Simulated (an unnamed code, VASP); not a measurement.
## Two plane-wave programs on Ru

```
CELL_PARAMETERS angstrom
0.00000 2.81136 2.81136
2.81136 0.00000 2.81136
2.81136 2.81136 0.00000
ATOMIC_POSITIONS crystal
Ru 0.12500 0.12500 0.12500
Ru 0.87500 0.87500 0.87500
```

Alike in both runs: task single point; functional r2SCAN; k mesh 11 × 11 × 11; occupations fermi-dirac, width 0.1 eV; no spin polarisation.

|  | VASP | unnamed code |
| --- | --- | --- |
| version | VASP 6.6.1 | unnamed code |
| potentials or method | VASP PAW PBE potentials, release 64 (Ru_pv) | plane waves (500 eV) with PAW, scalar-relativistic |
| plane-wave cutoff (eV) | 520 | 500 |
| valence electrons in the cell | 28 | 32 |

```tsv
	VASP	unnamed code	unnamed code less VASP
pressure (GPa)	-15.0	-15.4	-0.43
```

VASP's potentials were made for PBE, not for r2SCAN. VASP's potentials hold 28 valence electrons a cell and the unnamed code's 32, so a difference there can come from the potentials and not from the codes.

How long it took:

- unnamed code: 13 s of wall time on 1 thread of an Intel Xeon Platinum 8259CL (Skylake/Cascade Lake), started by `dft run input.yaml --threads 1 --pin off --max-ram 3584MiB --backend cpu --events-out ev --progress --plain --runs-dir out`.

Each run was timed once on a host shared with other jobs, which can slow it. A run may also have computed things that aren't shown. The unnamed code was a development build. These times show the scale of the cost.
